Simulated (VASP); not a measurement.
# InAs (F-43m) in VASP: settings compared

Aim: see how the results for InAs move with the level of theory and the settings. Levels: LDA, PBE0, HF. Tasks: single point.

All numbers are computed with VASP 6.6.1; they aren't measurements. Logs are shortened: lines on timing, memory, paths and dates and some standing lists are left out, and cuts for length are marked.

## (1) The cell of the first run

The structure is cubic, space group F-43m (No. 216). Conventional cell: a = 6.088 Å, b = 6.088 Å, c = 6.088 Å, α = 90.00°, β = 90.00°, γ = 90.00°. Within 3.5 Å of In (site symmetry -43m) lie 4 As at 2.64 Å. Within 3.5 Å of As (site symmetry -43m) lie 4 In at 2.64 Å.

## (2) Single point, LDA

Input file INCAR:

```
SYSTEM = InAs
PREC     = Accurate       ! precision mode
ENCUT    = 520            ! plane-wave cutoff, eV
EDIFF    = 1E-7           ! SCF threshold, eV
ISMEAR   = 0              ! smearing method
SIGMA    = 0.1            ! smearing width, eV
LREAL    = .FALSE.        ! projectors in reciprocal space
LASPH    = .TRUE.         ! aspherical terms in the spheres
NELM     = 80             ! most SCF steps
ALGO     = Normal         ! electronic algorithm
ISIF     = 2              ! what is computed and relaxed
LWAVE    = .FALSE.        ! write WAVECAR
LCHARG   = .FALSE.        ! write CHGCAR
NBANDS   = 16             ! bands
```

Input file KPOINTS:

```
Automatic mesh
0
G
  12 12 12
  0 0 0
```

Input file POSCAR:

```
InAs
1.0
    0.0000000000      3.0438898545      3.0438898545
    3.0438898545      0.0000000000      3.0438898545
    3.0438898545      3.0438898545      0.0000000000
In As
1 1
Direct
    0.0000000000      0.0000000000      0.0000000000
    0.2500000000      0.2500000000      0.2500000000
```

Potentials or basis: VASP PAW LDA potentials, release 64 (In_d, As).

Command:

```bash
cat potpaw_LDA.64/In_d/POTCAR potpaw_LDA.64/As/POTCAR > POTCAR
mpirun -np 1 vasp_std > vasp.out
```

OUTCAR:

```text
SYSTEM = InAs
   PREC = Accurate
   ENCUT = 520
   EDIFF = 1E-7
   ISMEAR = 0
   LREAL = .FALSE.
   LASPH = .TRUE.
   NELM = 80
   ISIF = 2

 ion  position               nearest neighbor table
   1  0.000  0.000  0.000-   2 2.64   2 2.64   2 2.64   2 2.64
   2  0.250  0.250  0.250-   1 2.64   1 2.64   1 2.64   1 2.64

  LATTYP: Found a face centered cubic cell.
 ALAT       =     6.0877797090

  Lattice vectors:

 A1 = (   0.0000000000,   3.0438898545,   3.0438898545)
 A2 = (   3.0438898545,   0.0000000000,   3.0438898545)
 A3 = (   3.0438898545,   3.0438898545,   0.0000000000)

Analysis of symmetry for initial positions (statically):
=====================================================================
 Subroutine PRICEL returns:
 Original cell was already a primitive cell.

 Routine SETGRP: Setting up the symmetry group for a
 face centered cubic supercell.

 Subroutine GETGRP returns: Found 24 space group operations
 (whereof 24 operations were pure point group operations)
 out of a pool of 48 trial point group operations.

The static configuration has the point symmetry T_d .

Analysis of symmetry for dynamics (positions and initial velocities):
=====================================================================
 Subroutine PRICEL returns:
 Original cell was already a primitive cell.

 Routine SETGRP: Setting up the symmetry group for a
 face centered cubic supercell.

 Subroutine GETGRP returns: Found 24 space group operations
 (whereof 24 operations were pure point group operations)
 out of a pool of 48 trial point group operations.

The dynamic configuration has the point symmetry T_d .

 Subroutine INISYM returns: Found 24 space group operations
 (whereof 24 operations are pure point group operations),
 and found     1 'primitive' translations

----------------------------------------------------------------------------------------

                                     Primitive cell

  volume of cell :      56.4049

  direct lattice vectors                    reciprocal lattice vectors
     0.000000000  3.043889855  3.043889855    -0.164263500  0.164263500  0.164263500
     3.043889855  0.000000000  3.043889855     0.164263500 -0.164263500  0.164263500
     3.043889855  3.043889855  0.000000000     0.164263500  0.164263500 -0.164263500

  length of vectors
     4.304710315  4.304710315  4.304710315     0.284512727  0.284512727  0.284512727

  position of ions in fractional coordinates (direct lattice)
     0.000000000  0.000000000  0.000000000
[... 72 lines left out ...]
   ISPIN  =      1    spin polarized calculation?
   LNONCOLLINEAR =      F non collinear calculations
   LSORBIT =      F    spin-orbit coupling
   LASPH  =      T    aspherical Exc in radial PAW
   ENCUT  =  520.0 eV  38.22 Ry    6.18 a.u.   8.00  8.00  8.00*2*pi/ulx,y,z
   NELM   =     80;   NELMIN=  2; NELMDL= -5     # of ELM steps
   EDIFF  = 0.1E-06   stopping-criterion for ELM
   LREAL  =      F    real-space projection
   EDIFFG = 0.1E-05   stopping-criterion for IOM
   NSW    =      0    number of steps for IOM
   IBRION =     -1    ionic relax: 0-MD 1-quasi-New 2-CG
   NFREE  =      0    steps in history (QN), initial steepest desc. (CG)
   ISIF   =      2    stress and relaxation
   ISYM   =      2    0-nonsym 1-usesym 2-fastsym
   POTIM  = 0.5000    time-step for ionic-motion
   TEBEG  =    0.0;   TEEND  =   0.0 temperature during run
   PSTRESS=    0.0 pullay stress
   NELECT =      18.0000    total number of electrons
   NUPDOWN=      -1.0000    fix difference up-down
   EMIN   =  10.00;   EMAX   =-10.00  energy-range for DOS
   EFERMI =   0.00;   METHOD = LEGACY
   ISMEAR =     0;   SIGMA  =   0.10  broadening in eV -4-tet -1-fermi 0-gaus
   EFERMI_NEDOS =   21; number of points for ismear=-14 and -15
   IALGO  =     38    algorithm
   IMIX   =      4    mixing-type and parameters
     AMIX     =   0.40;   BMIX     =  1.00
     AMIX_MAG =   1.60;   BMIX_MAG =  1.00
  volume/ion in A,a.u.               =      28.20       190.32
  Fermi-wavevector in a.u.,A,eV,Ry     =   1.118734  2.114100 17.028578  1.251565
  Thomas-Fermi vector in A             =   2.255367
   LORBIT       =      0    0 simple, 1 ext, 2 COOP (PROOUT), +10 PAW based schemes
   GGA     = CA    functional components
   LHFCALC =     F    Hartree Fock is set to
   AEXX    =    0.0000 exact exchange contribution
   IVDW    =     0    specifies the selected vdW correction
   LEPSILON=     F    determine dielectric tensor
   LRPA    =     F    only Hartree local field effects (RPA)
 non-spin polarized calculation
 Gauss-broadening in eV      SIGMA  =   0.10
  energy-cutoff  :      520.00
  volume of cell :       56.40
 maximum number of plane-waves:      1540
   NGX = 17   NGY = 17   NGZ = 17

 number of electron      17.9999992 magnetization

 Free energy of the ion-electron system (eV)
  ---------------------------------------------------
  ext. energy  EPLUGINS =         0.00000000
  ---------------------------------------------------
  free energy    TOTEN  =        -9.02235282 eV

  energy without entropy =       -9.02220025  energy(sigma->0) =       -9.02227654

 E-fermi :   4.1922     XC(G=0):  -9.3267

 val. band max:        4.1320562021   @ k =   0.0000   0.0000   0.0000
 cond. band min:       4.7900398632   @ k =   0.0833   0.0000   0.0000
 fundamental gap:      0.6579836611
 Fermi energy:         4.1922196405

 k-point     1 :       0.0000    0.0000    0.0000
  band No.  band energies     occupation
      1     -10.1821      2.00000
      2     -10.1821      2.00000
      3     -10.1821      2.00000
      4     -10.0617      2.00000
      5     -10.0617      2.00000
      6      -7.6538      2.00000
[... 433 lines left out ...]
      3     -10.1407      2.00000
      4     -10.0613      2.00000
      5     -10.0560      2.00000
      6      -6.0910      2.00000
[... 8 lines left out ...]
     15      13.7211      0.00000
     16      14.0803      0.00000

 [... further k-points ...]
[... 5 lines left out ...]
  --------------------------------------------------------------------------------------
  -------------------------------------------------------------------------------------
  Total       -0.5598142     -0.5598142     -0.5598142      0.0000000      0.0000000      0.0000000
  in kB      -15.9014851    -15.9014851    -15.9014851      0.0000000      0.0000000      0.0000000
  external PRESSURE =     -15.9014851 kB  Pullay stress =       0.0000000 kB

 VOLUME and BASIS-vectors are now :
 -----------------------------------------------------------------------------
  energy-cutoff  :      520.00
  volume of cell :       56.40
      direct lattice vectors                 reciprocal lattice vectors
     0.000000000  3.043889855  3.043889855    -0.164263500  0.164263500  0.164263500
     3.043889855  0.000000000  3.043889855     0.164263500 -0.164263500  0.164263500
     3.043889855  3.043889855  0.000000000     0.164263500  0.164263500 -0.164263500

 POSITION                                       TOTAL-FORCE (eV/Angst)
 -----------------------------------------------------------------------------------
      0.00000      0.00000      0.00000         0.000000      0.000000      0.000000
      1.52194      1.52194      1.52194        -0.000000     -0.000000     -0.000000
 -----------------------------------------------------------------------------------
    total drift:                               -0.000000     -0.000000     -0.000000

  FREE ENERGIE OF THE ION-ELECTRON SYSTEM (eV)
  ---------------------------------------------------
  free  energy   TOTEN  =        -9.0223528238 eV

  energy  without entropy=       -9.0222002499  energy(sigma->0) =       -9.02227654
```

stdout:

```text
POSCAR found type information on POSCAR InAs
 POSCAR found :  2 types and       2 ions
 scaLAPACK will be used
 LDA part: xc-table for (Slater(with rela. corr.)+CA(PZ))
 , standard interpolation
 POSCAR, INCAR and KPOINTS ok, starting setup
 FFT: planning ... GRIDC
 FFT: planning ... GRID_SOFT
 FFT: planning ... GRID
 WAVECAR not read
 entering main loop
```

It took 32 s on 1 thread of Intel Xeon Platinum 8488C (Sapphire Rapids), shared host; peak memory 0.2 GiB.

What came out:

| Quantity | Value |
| --- | --- |
| Free energy | -9.0224 eV |
| Pressure | -1.6 GPa |
| Band gap on the k mesh | zero (filled and empty bands touch) |

Caveat: spin-orbit coupling is left out, which moves the levels of the heavy elements.

## (3) Single point, PBE0

POSCAR is that of step 2.

Input file INCAR.step1:

```
SYSTEM = InAs
ALGO = Normal
EDIFF = 1E-5
ENCUT = 520
GGA = PE
ISIF = 2
ISMEAR = 0
LASPH = .True.
LCHARG = .False.
LREAL = .False.
LWAVE = .True.
NBANDS = 16
NELM = 80
PREC = Accurate
SIGMA = 0.1
```

Input file INCAR.step2:

```
SYSTEM = InAs
AEXX = 0.25
ALGO = Normal
EDIFF = 1E-7
ENCUT = 520
GGA = PE
ISIF = 2
ISMEAR = 0
ISTART = 1
LASPH = .True.
LCHARG = .False.
LHFCALC = .True.
LREAL = .False.
LWAVE = .False.
NBANDS = 16
NELM = 80
PREC = Accurate
PRECFOCK = Normal
SIGMA = 0.1
```

Input file KPOINTS:

```
k-points
0
Gamma
  4 4 4
  0 0 0
```

Potentials or basis: VASP PAW PBE potentials, release 64 (In_d, As).

Command:

```bash
cat potpaw_PBE.64/In_d/POTCAR potpaw_PBE.64/As/POTCAR > POTCAR
cp INCAR.step1 INCAR
mpirun -np 1 vasp_std > vasp.out
cp INCAR.step2 INCAR
mpirun -np 1 vasp_std > vasp.out
```

OUTCAR:

```text
SYSTEM = InAs
   AEXX = 0.25
   EDIFF = 1E-7
   ENCUT = 520
   GGA = PE
   ISIF = 2
   ISMEAR = 0
   ISTART = 1
   LASPH = .True.
   LHFCALC = .True.
   LREAL = .False.
   NELM = 80
   PREC = Accurate
   PRECFOCK = Normal

 ion  position               nearest neighbor table
   1  0.000  0.000  0.000-   2 2.64   2 2.64   2 2.64   2 2.64
   2  0.250  0.250  0.250-   1 2.64   1 2.64   1 2.64   1 2.64

  LATTYP: Found a face centered cubic cell.
 ALAT       =     6.0877797090

  Lattice vectors:

 A1 = (   0.0000000000,   3.0438898545,   3.0438898545)
[... 328 lines left out ...]

  FORCE on cell =-STRESS in cart. coord.  units (eV):
  Direction    XX          YY          ZZ          XY          YZ          ZX
  --------------------------------------------------------------------------------------
  -------------------------------------------------------------------------------------
  Total        0.1072364      0.1072364      0.1072364     -0.0000000      0.0000000     -0.0000000
  in kB        3.0460430      3.0460430      3.0460430     -0.0000000      0.0000000     -0.0000000
  external PRESSURE =       3.0460430 kB  Pullay stress =       0.0000000 kB

 VOLUME and BASIS-vectors are now :
 -----------------------------------------------------------------------------
  energy-cutoff  :      520.00
  volume of cell :       56.40
      direct lattice vectors                 reciprocal lattice vectors
     0.000000000  3.043889855  3.043889855    -0.164263500  0.164263500  0.164263500
     3.043889855  0.000000000  3.043889855     0.164263500 -0.164263500  0.164263500
     3.043889855  3.043889855  0.000000000     0.164263500  0.164263500 -0.164263500

 POSITION                                       TOTAL-FORCE (eV/Angst)
 -----------------------------------------------------------------------------------
      0.00000      0.00000      0.00000         0.000000      0.000000     -0.000000
      1.52194      1.52194      1.52194        -0.000000     -0.000000      0.000000
 -----------------------------------------------------------------------------------
    total drift:                                0.000015      0.000031      0.000019

  FREE ENERGIE OF THE ION-ELECTRON SYSTEM (eV)
  ---------------------------------------------------
  free  energy   TOTEN  =       -10.0284840100 eV

  energy  without entropy=      -10.0284840100  energy(sigma->0) =      -10.02848401
```

OUTCAR.step1:

```text
SYSTEM = InAs
   EDIFF = 1E-5
   ENCUT = 520
   GGA = PE
   ISIF = 2
   ISMEAR = 0
[... 355 lines left out ...]
      0.00000      0.00000      0.00000        -0.000000     -0.000000     -0.000000
      1.52194      1.52194      1.52194         0.000000      0.000000      0.000000
 -----------------------------------------------------------------------------------
    total drift:                               -0.000000     -0.000000     -0.000000

  FREE ENERGIE OF THE ION-ELECTRON SYSTEM (eV)
  ---------------------------------------------------
  free  energy   TOTEN  =        -7.5638715437 eV

  energy  without entropy=       -7.5614611880  energy(sigma->0) =       -7.56266637
```

Wall time 9.6 min (1 thread of Intel Xeon Platinum 8488C (Sapphire Rapids), shared host); peak memory 0.19 GiB.

What came out:

- Free energy: -10.0285 eV
- Pressure: 0.3 GPa
- Band gap on the k mesh: 1.14 eV, direct

Levels at points of the mesh, in eV from the valence-band top:
```
           k point  band 7  band 8  band 9  band 10  band 11  band 12
(0.00, 0.00, 0.00)    0.00    0.00    0.00     1.14     5.38     5.38
(0.50, 0.00, 0.00)   -6.21   -1.05   -1.05     2.32     6.17     6.17
(0.50, 0.50, 0.00)   -6.29   -2.48   -2.48     2.85     3.44    10.92
```

Caveat: the k points lie up to 0.45 Å⁻¹ apart; the PAW data sets were made with another functional, which shifts forces and pressure a little; spin-orbit coupling is left out, which moves the levels of the heavy elements.

(Continued in part 2 of 2.)
